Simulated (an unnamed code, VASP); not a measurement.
La2ZrO4 in VASP and in the unnamed code

```
CELL_PARAMETERS angstrom
6.33400 0.00000 0.00000
0.00000 9.83896 0.00000
0.00000 0.00000 3.42226
ATOMIC_POSITIONS crystal
La 0.55802 0.17029 0.50000
La 0.44198 0.82971 0.50000
La 0.05802 0.32971 0.50000
La 0.94198 0.67029 0.50000
Zr 0.50000 0.50000 0.00000
Zr 0.00000 0.00000 0.00000
O 0.64907 0.69332 0.00000
O 0.35093 0.30668 0.00000
O 0.31611 0.57083 0.50000
O 0.68389 0.42917 0.50000
O 0.14907 0.80668 0.00000
O 0.85093 0.19332 0.00000
O 0.81611 0.92917 0.50000
O 0.18389 0.07083 0.50000
```

Alike in both runs: task single point; functional PBE; k mesh 4 × 2 × 6; occupations gaussian, width 0.1 eV; no spin polarisation.

```csv
,VASP,unnamed code
version,VASP 6.6.1,unnamed code
potentials or method,"VASP PAW PBE potentials, release 64 (La, Zr_sv, O)","scalar-relativistic, plane waves, PAW"
plane-wave cutoff (eV),600,420
valence electrons in the cell,116,116
```

```tsv
	VASP	unnamed code	unnamed code less VASP
gap on the k mesh at the Fermi level (eV)	none	none	-
pressure (GPa)	0.2	0.5	+0.22
traceless stress, the component that is largest in VASP (GPa)	1.33	1.28	-0.054
rms of the force components (eV/Å)	0.035	0.023	-0.0120
```

Atom by atom the forces differ by 0.014 eV/Å (rms over components). A gap of «none» marks a metal or a gap that the smearing closes. The functional is the same, so the differences come from potentials, cutoffs and numerics.

Spin-orbit coupling is off throughout.

Run times:

- unnamed code: 25 s of wall time on 1 thread of an Arm Neoverse V2, started by `dft run input.yaml --threads 1 --pin off --max-ram 2560MiB --backend cpu --events-out ev --progress --plain --runs-dir out`.

Each run was timed once on a shared host, so it is rough. A time includes anything else that the run computed. The unnamed code was a development build.
